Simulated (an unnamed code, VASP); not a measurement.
# Two plane-wave programs on Ta2N

INCAR

```
PREC = Accurate ; ENCUT = 700
EDIFF = 1E-6 ; ISMEAR = 0
SIGMA = 0.15 ; LREAL = False
LASPH = True ; NELM = 120
ALGO = Normal ; ISIF = 2
LWAVE = False ; LCHARG = False
GGA = CA ; NBANDS = 22
GGA_COMPAT = False
```

The input KPOINTS:

```
regular mesh
0
Gamma
  18 18 10
```

The input POSCAR:

```
Ta2N
1.0
    2.9797313057      0.0000000000      0.0000000000
   -1.4898656529      2.5805230071      0.0000000000
    0.0000000000      0.0000000000      4.7848525306
Ta N
2 1
Direct
    0.6666666667      0.3333333333      0.7466885012
    0.3333333333      0.6666666667      0.2533114988
    0.0000000000      0.0000000000      0.0000000000
```

Input for the unnamed code:

```yaml
crystal:
  lattice:
    - [2.9797313057, 0.0, 0.0]
    - [-1.4898656529, 2.5805230071, 0.0]
    - [0.0, 0.0, 4.7848525306]
  atoms:
    - { symbol: Ta, position: [0.6666666667, 0.3333333333, 0.7466885012] }
    - { symbol: Ta, position: [0.3333333333, 0.6666666667, 0.2533114988] }
    - { symbol: "N", position: [0.0, 0.0, 0.0] }
basis:
  ecutwfc: 520.0
kpoints:
  mp_grid: { grid: [18, 18, 10] }
hamiltonian:
  xc: lda
  pseudopotentials: { kind: paw, paw: { folder: soft_1 } }
scf:
  occupations: { method: gaussian, width: 0.15 }
output:
  forces: true
  stress: true
  eigenvalues: true
```

Alike in both runs: task single point; functional LDA; k mesh 18 × 18 × 10; occupations gaussian, width 0.15 eV; no spin polarisation.

|  | VASP | unnamed code |
| --- | --- | --- |
| version | VASP 6.6.1 | unnamed code |
| potentials or method | VASP PAW LDA potentials, release 64 (Ta_sv_GW, N) | scalar-relativistic, plane waves, PAW |
| plane-wave cutoff (eV) | 700 | 520 |
| valence electrons in the cell | 31 | 31 |

VASP gave:

- gap on the k mesh at the Fermi level (eV): none
- pressure (GPa): 20.8
- traceless stress, the component that is largest in VASP (GPa): -4.48
- rms of the force components (eV/Å): 0.349

Estimate the unnamed code's values.

gap on the k mesh at the Fermi level (eV): none; pressure (GPa): 19.7; traceless stress, the component that is largest in VASP (GPa): -4.32; rms of the force components (eV/Å): 0.324.

The unnamed code warns that its potentials were made for another functional, while VASP's fit it. LDA's correlation is that of Perdew and Zunger in VASP and of Perdew and Wang (1992) in the unnamed code. Atom by atom the forces differ by 0.025 eV/Å (rms over components). A gap of «none» marks a metal or a gap that the smearing closes.

Spin-orbit coupling is off throughout.

Run times:

- unnamed code: 15 s of wall time on 2 threads of an Arm Neoverse N1, started by `dft run input.yaml --threads 2 --pin off --max-ram 4096MiB --backend cpu --events-out ev --progress --plain --runs-dir out`.

Each time is that of a single run on a host shared with other jobs, which can slow it. A run may also have computed things that aren't shown. The unnamed code was a development build. These times show the scale of the cost.
